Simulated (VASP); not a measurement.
# NdNb (Fm-3m) in VASP: further runs

NdNb is run at these levels: PBE; tasks: single point, relaxation of cell and atoms.

All numbers are computed with VASP 6.6.1; they aren't measurements. Logs are shortened: lines on timing, memory, paths and dates and some standing lists are left out, and cuts for length are marked.

### Step 1. The cell of the first run

Symmetry: Fm-3m, No. 225, cubic system. Conventional cell: a = 6.009 Å, b = 6.009 Å, c = 6.009 Å, α = 90.00°, β = 90.00°, γ = 90.00°. Within 4.0 Å of Nd (site symmetry m-3m) lie 6 Nb at 3.00 Å. Nb (site symmetry m-3m) has 6 Nd at 3.00 Å within 4.0 Å.

### Step 2. Single point, PBE

INCAR

```
SYSTEM = NdNb
  PREC = Accurate
  ENCUT = 520
  EDIFF = 1E-6
  ISMEAR = 0
  SIGMA = 0.1
  LREAL = .False.
  LASPH = .True.
  NELM = 60
  ALGO = Normal
  ISIF = 2
  LWAVE = .False.
  LCHARG = .False.
  GGA = PE
  NBANDS = 20
```

KPOINTS

```
regular mesh
0
Gamma
  6 6 6
  0 0 0
```

POSCAR

```
NdNb
1.0
    0.0000000000      3.0046623434      3.0046623434
    3.0046623434      0.0000000000      3.0046623434
    3.0046623434      3.0046623434      0.0000000000
Nd Nb
1 1
Direct
    0.0000000000      0.0000000000      0.0000000000
    0.5000000000      0.5000000000      0.5000000000
```

Potentials or basis: VASP PAW PBE potentials, release 64 (Nd, Nb_sv).

Launch:

```bash
$ cat potpaw_PBE.64/Nd/POTCAR potpaw_PBE.64/Nb_sv/POTCAR > POTCAR
$ mpirun -np 1 vasp_std > vasp.out
```

OUTCAR:

```text
SYSTEM = NdNb
   PREC = Accurate
   ENCUT = 520
   EDIFF = 1E-6
   ISMEAR = 0
   LREAL = .False.
   LASPH = .True.
   NELM = 60
   ISIF = 2
   GGA = PE

 ion  position               nearest neighbor table
   1  0.000  0.000  0.000-   2 3.00   2 3.00   2 3.00   2 3.00   2 3.00   2 3.00
   2  0.500  0.500  0.500-   1 3.00   1 3.00   1 3.00   1 3.00   1 3.00   1 3.00

  LATTYP: Found a face centered cubic cell.
 ALAT       =     6.0093246868

  Lattice vectors:

 A1 = (   0.0000000000,   3.0046623434,   3.0046623434)
 A2 = (   3.0046623434,   0.0000000000,   3.0046623434)
 A3 = (   3.0046623434,   3.0046623434,   0.0000000000)

Analysis of symmetry for initial positions (statically):
=====================================================================
 Subroutine PRICEL returns:
 Original cell was already a primitive cell.

 Routine SETGRP: Setting up the symmetry group for a
 face centered cubic supercell.

 Subroutine GETGRP returns: Found 48 space group operations
 (whereof 48 operations were pure point group operations)
 out of a pool of 48 trial point group operations.

The static configuration has the point symmetry O_h .

Analysis of symmetry for dynamics (positions and initial velocities):
=====================================================================
 Subroutine PRICEL returns:
 Original cell was already a primitive cell.

 Routine SETGRP: Setting up the symmetry group for a
 face centered cubic supercell.

 Subroutine GETGRP returns: Found 48 space group operations
 (whereof 48 operations were pure point group operations)
 out of a pool of 48 trial point group operations.

The dynamic configuration has the point symmetry O_h .

 Subroutine INISYM returns: Found 48 space group operations
 (whereof 48 operations are pure point group operations),
 and found     1 'primitive' translations

----------------------------------------------------------------------------------------

                                     Primitive cell

  volume of cell :      54.2522

  direct lattice vectors                    reciprocal lattice vectors
     0.000000000  3.004662343  3.004662343    -0.166408050  0.166408050  0.166408050
     3.004662343  0.000000000  3.004662343     0.166408050 -0.166408050  0.166408050
     3.004662343  3.004662343  0.000000000     0.166408050  0.166408050 -0.166408050

  length of vectors
     4.249234236  4.249234236  4.249234236     0.288227197  0.288227197  0.288227197

  position of ions in fractional coordinates (direct lattice)
     0.000000000  0.000000000  0.000000000
     0.500000000  0.500000000  0.500000000

  ion indices of the primitive-cell ions
   primitive index   ion index
                 1           1
                 2           2

----------------------------------------------------------------------------------------

 KPOINTS: regular mesh

Automatic generation of k-mesh.
 Grid dimensions read from file:
 generate k-points for:    6    6    6

 Generating k-lattice:

  Cartesian coordinates                     Fractional coordinates (reciprocal lattice)
    -0.027734675  0.027734675  0.027734675     0.166666667  0.000000000  0.000000000
     0.027734675 -0.027734675  0.027734675     0.000000000  0.166666667  0.000000000
     0.027734675  0.027734675 -0.027734675     0.000000000  0.000000000  0.166666667

  Length of vectors
     0.048037866  0.048037866  0.048037866

  Shift w.r.t. Gamma in fractional coordinates (k-lattice)
     0.000000000  0.000000000  0.000000000

 Subroutine IBZKPT returns following result:
 ===========================================

 Found     16 irreducible k-points:

 Following reciprocal coordinates:
            Coordinates               Weight
  0.000000  0.000000  0.000000      1.000000
  0.166667  0.000000  0.000000      8.000000
  0.333333  0.000000  0.000000      8.000000
  0.500000  0.000000  0.000000      4.000000
  0.166667  0.166667  0.000000      6.000000
  0.333333  0.166667  0.000000     24.000000
[... 8 lines left out ...]
 -0.333333  0.333333  0.166667     24.000000
 -0.333333  0.500000  0.166667     12.000000
   k-points           NKPTS =     16   k-points in BZ     NKDIM =     16   number of bands    NBANDS=     20
   number of dos      NEDOS =    301   number of ions     NIONS =      2
   total plane-waves  NPLWV =  32768
   dimension x,y,z NGX =    32 NGY =   32 NGZ =   32
   dimension x,y,z NGXF=    64 NGYF=   64 NGZF=   64
   ions per type =               1   1
   NGX,Y,Z   is equivalent  to a cutoff of  12.52, 12.52, 12.52 a.u.
   NGXF,Y,Z  is equivalent  to a cutoff of  25.04, 25.04, 25.04 a.u.
 SYSTEM =  NdNb
   PREC   = accura    normal or accurate (medium, high low for compatibility)
   ISTART =      0    job   : 0-new  1-cont  2-samecut
   ICHARG =      2    charge: 1-file 2-atom 10-const
   ISPIN  =      1    spin polarized calculation?
   LNONCOLLINEAR =      F non collinear calculations
   LSORBIT =      F    spin-orbit coupling
   LASPH  =      T    aspherical Exc in radial PAW
   ENCUT  =  520.0 eV  38.22 Ry    6.18 a.u.   7.90  7.90  7.90*2*pi/ulx,y,z
   NELM   =     60;   NELMIN=  2; NELMDL= -5     # of ELM steps
   EDIFF  = 0.1E-05   stopping-criterion for ELM
   LREAL  =      F    real-space projection
   EDIFFG = 0.1E-04   stopping-criterion for IOM
   NSW    =      0    number of steps for IOM
   IBRION =     -1    ionic relax: 0-MD 1-quasi-New 2-CG
   NFREE  =      0    steps in history (QN), initial steepest desc. (CG)
   ISIF   =      2    stress and relaxation
   ISYM   =      2    0-nonsym 1-usesym 2-fastsym
   POTIM  = 0.5000    time-step for ionic-motion
   TEBEG  =    0.0;   TEEND  =   0.0 temperature during run
   PSTRESS=    0.0 pullay stress
   NELECT =      27.0000    total number of electrons
   NUPDOWN=      -1.0000    fix difference up-down
   EMIN   =  10.00;   EMAX   =-10.00  energy-range for DOS
   EFERMI =   0.00;   METHOD = LEGACY
   ISMEAR =     0;   SIGMA  =   0.10  broadening in eV -4-tet -1-fermi 0-gaus
   EFERMI_NEDOS =   21; number of points for ismear=-14 and -15
   IALGO  =     38    algorithm
   IMIX   =      4    mixing-type and parameters
     AMIX     =   0.40;   BMIX     =  1.00
     AMIX_MAG =   1.60;   BMIX_MAG =  1.00
  volume/ion in A,a.u.               =      27.13       183.06
  Fermi-wavevector in a.u.,A,eV,Ry     =   1.297350  2.451636 22.900189  1.683116
  Thomas-Fermi vector in A             =   2.428748
   LORBIT       =      0    0 simple, 1 ext, 2 COOP (PROOUT), +10 PAW based schemes
   GGA     = PE    functional components
   LHFCALC =     F    Hartree Fock is set to
   AEXX    =    0.0000 exact exchange contribution
   IVDW    =     0    specifies the selected vdW correction
   LEPSILON=     F    determine dielectric tensor
   LRPA    =     F    only Hartree local field effects (RPA)
 non-spin polarized calculation
 Gauss-broadening in eV      SIGMA  =   0.10
  energy-cutoff  :      520.00
  volume of cell :       54.25
 maximum number of plane-waves:      1476
   NGX = 15   NGY = 15   NGZ = 15

 number of electron      27.0000000 magnetization

 Free energy of the ion-electron system (eV)
  ---------------------------------------------------
  ext. energy  EPLUGINS =         0.00000000
  ---------------------------------------------------
  free energy    TOTEN  =       -13.04907527 eV

  energy without entropy =      -12.98140887  energy(sigma->0) =      -13.01524207

 E-fermi :   6.0950     XC(G=0): -10.6759

 val. band max:        6.0928310729   @ k =  -0.3333   0.3333   0.1667
 cond. band min:       6.0978907758   @ k =  -0.3333   0.3333   0.1667
 fundamental gap:      0.0050597029
 Fermi energy:         6.0950299328

 k-point     1 :       0.0000    0.0000    0.0000
  band No.  band energies     occupation
      1     -48.3960      2.00000
      2     -30.3966      2.00000
      3     -24.4969      2.00000
      4     -24.4969      2.00000
      5     -24.4969      2.00000
      6     -11.5295      2.00000
[... 12 lines left out ...]
     19       6.3598      0.00018
     20       6.3598      0.00018

 k-point     2 :       0.1667    0.0000    0.0000
  band No.  band energies     occupation
      1     -48.3955      2.00000
      2     -30.3972      2.00000
      3     -24.4970      2.00000
      4     -24.4970      2.00000
      5     -24.4934      2.00000
      6     -11.6238      2.00000
[... 12 lines left out ...]
     19       6.3944      0.00002
     20       6.4372      0.00000

 k-point     3 :       0.3333    0.0000    0.0000
  band No.  band energies     occupation
      1     -48.3945      2.00000
      2     -30.3983      2.00000
      3     -24.4973      2.00000
      4     -24.4973      2.00000
      5     -24.4864      2.00000
      6     -11.8048      2.00000
[... 12 lines left out ...]
     19       6.6594      0.00000
     20       6.8294      0.00000

 k-point     4 :       0.5000    0.0000    0.0000
  band No.  band energies     occupation
      1     -48.3939      2.00000
      2     -30.3988      2.00000
      3     -24.4974      2.00000
      4     -24.4974      2.00000
      5     -24.4829      2.00000
      6     -11.8917      2.00000
[... 12 lines left out ...]
     19       7.7416      0.00000
     20       7.7622      0.00000

 k-point     5 :       0.1667    0.1667    0.0000
  band No.  band energies     occupation
      1     -48.3953      2.00000
      2     -30.3958      2.00000
      3     -24.5010      2.00000
      4     -24.5010      2.00000
      5     -24.4899      2.00000
      6     -11.6627      2.00000
[... 12 lines left out ...]
     19       6.3527      0.00027
     20       6.5129      0.00000
[... 169 lines left out ...]
      6     -11.7635      2.00000
[... 12 lines left out ...]
     19       6.3980      0.00002
     20       7.6682      0.00000

 k-point    14 :       0.5000    0.3333    0.1667
  band No.  band energies     occupation
      1     -48.3938      2.00000
      2     -30.3882      2.00000
      3     -24.5148      2.00000
      4     -24.5076      2.00000
      5     -24.4940      2.00000
      6     -11.7914      2.00000
[... 12 lines left out ...]
     19       7.1951      0.00000
     20       7.2978      0.00000

 k-point    15 :      -0.3333    0.3333    0.1667
  band No.  band energies     occupation
      1     -48.3935      2.00000
      2     -30.3855      2.00000
      3     -24.5183      2.00000
      4     -24.5163      2.00000
      5     -24.4911      2.00000
      6     -11.7783      2.00000
[... 12 lines left out ...]
     19       6.5925      0.00000
     20       7.5961      0.00000

 k-point    16 :      -0.3333    0.5000    0.1667
  band No.  band energies     occupation
      1     -48.3933      2.00000
      2     -30.3795      2.00000
      3     -24.5310      2.00000
      4     -24.5194      2.00000
      5     -24.4969      2.00000
      6     -11.7304      2.00000
[... 12 lines left out ...]
     19       6.6533      0.00000
     20       6.8883      0.00000

------------------------ aborting loop because EDIFF is reached ----------------------------------------

  FORCE on cell =-STRESS in cart. coord.  units (eV):
  Direction    XX          YY          ZZ          XY          YZ          ZX
  --------------------------------------------------------------------------------------
  -------------------------------------------------------------------------------------
  Total       -3.0378557     -3.0378557     -3.0378557      0.0000000     -0.0000000     -0.0000000
  in kB      -89.7140993    -89.7140993    -89.7140993      0.0000000     -0.0000000     -0.0000000
  external PRESSURE =     -89.7140993 kB  Pullay stress =       0.0000000 kB

 VOLUME and BASIS-vectors are now :
 -----------------------------------------------------------------------------
  energy-cutoff  :      520.00
  volume of cell :       54.25
      direct lattice vectors                 reciprocal lattice vectors
     0.000000000  3.004662343  3.004662343    -0.166408050  0.166408050  0.166408050
     3.004662343  0.000000000  3.004662343     0.166408050 -0.166408050  0.166408050
     3.004662343  3.004662343  0.000000000     0.166408050  0.166408050 -0.166408050

 POSITION                                       TOTAL-FORCE (eV/Angst)
 -----------------------------------------------------------------------------------
      0.00000      0.00000      0.00000        -0.000000      0.000000     -0.000000
      3.00466      3.00466      3.00466         0.000000     -0.000000      0.000000
 -----------------------------------------------------------------------------------
    total drift:                                0.000000     -0.000000      0.000000

  FREE ENERGIE OF THE ION-ELECTRON SYSTEM (eV)
  ---------------------------------------------------
  free  energy   TOTEN  =       -13.0490752662 eV

  energy  without entropy=      -12.9814088745  energy(sigma->0) =      -13.01524207
```

Wall time 38 s (1 thread of Intel Xeon Platinum 8259CL at 2.50GHz (Skylake/Cascade Lake), shared host); peak memory 0.18 GiB.

Results:

- Free energy: -13.0491 eV
- Pressure: -9.0 GPa

Levels at points of the mesh, in eV from the Fermi level:
```
           k point  band 11  band 12  band 13  band 14  band 15  band 16  band 17  band 18
(0.00, 0.00, 0.00)    -1.37    -1.23    -1.23    -1.23     0.04     0.24     0.24     0.24
(0.50, 0.00, 0.00)    -0.33    -0.33    -0.09    -0.09     0.11     0.27     0.28     1.23
(0.50, 0.50, 0.00)    -0.63     0.00     0.13     0.14     0.14     0.19     0.24     0.30
```

Caveat: spin-orbit coupling is left out, which moves the levels of the heavy elements; without U or exact exchange the f levels are misplaced, which can close gaps and shift moments and volumes. Spin polarisation is off, so any magnetic state and its effect on volume and gap are missing.

### Step 3. Relaxation of cell and atoms, PBE

This run uses another cell than the first one, of 24.58 Å³/atom, 0.906 times its volume.

INCAR

```
PREC = Accurate ; ENCUT = 600
EDIFF = 1E-6 ; ISMEAR = 0
SIGMA = 0.1 ; LREAL = F
LASPH = T ; NELM = 100
ALGO = Normal ; ISIF = 3
LWAVE = F ; LCHARG = F
GGA = PE ; IBRION = 2
NSW = 90 ; EDIFFG = -0.04
```

KPOINTS

```
Automatic mesh
0
Gamma
  6 6 6
```

POSCAR

```
NdNb
1.0
    0.0000000000      2.9074116000      2.9074116000
    2.9074116000      0.0000000000      2.9074116000
    2.9074116000      2.9074116000      0.0000000000
Nd Nb
1 1
Direct
    0.0000000000      0.0000000000      0.0000000000
    0.5000000000      0.5000000000      0.5000000000
```

Potentials or basis: VASP PAW PBE potentials, release 64 (Nd, Nb_sv).

Launch:

```bash
$ cat potpaw_PBE.64/Nd/POTCAR potpaw_PBE.64/Nb_sv/POTCAR > POTCAR
$ mpirun -np 1 vasp_std > vasp.out
```

It took 3.7 min on 1 thread of Intel Xeon Platinum 8259CL at 2.50GHz (Skylake/Cascade Lake), shared host; peak memory 0.24 GiB.

It converged, with:

```
Free energy                            : -13.4437 eV
Relaxed volume                         : 21.67 Å³/atom
Relaxed cell                           : a = 3.943 Å, b = 3.943 Å, c = 3.943 Å, α = 60.00°, β = 60.00°, γ = 60.00°
Space group after relaxing (to 0.05 Å) : Fm-3m (No. 225)
Energy gained by relaxing              : 69.2 meV/atom
Ionic steps                            : 5
Pressure after relaxing                : -0.3 GPa
```

Step by step:
```csv
step,energy change (eV),largest force (eV/Å),pressure (GPa),volume (Å³)
1,0.0000,0.0000,-6.60,49.15
2,-0.1348,0.0000,1.54,42.29
3,-0.1385,0.0000,0.48,43.18
4,-0.1378,0.0000,-0.53,43.53
5,-0.1383,0.0000,-0.25,43.35
```

Final structure:
```
Nd Nb
1.0
     0.00000    2.78810    2.78810
     2.78810    0.00000    2.78810
     2.78810    2.78810    0.00000
Nd Nb
1 1
Cartesian
  0.0000 0.0000 0.0000
  2.7881 2.7881 2.7881
```

Levels at points of the mesh, in eV from the Fermi level:
```tsv
k point	band 11	band 12	band 13	band 14	band 15	band 16	band 17
(0.00, 0.00, 0.00)	-2.05	-2.01	-2.01	-2.01	-0.02	0.28	0.33
(0.50, 0.00, 0.00)	-0.61	-0.61	-0.16	-0.16	0.28	0.36	0.59
(0.50, 0.50, 0.00)	-1.06	0.11	0.12	0.15	0.16	0.16	0.36
```

Caveat: spin-orbit coupling is left out, which moves the levels of the heavy elements; without U or exact exchange the f levels are misplaced, which can close gaps and shift moments and volumes. Spin polarisation is off, so any magnetic state and its effect on volume and gap are missing.
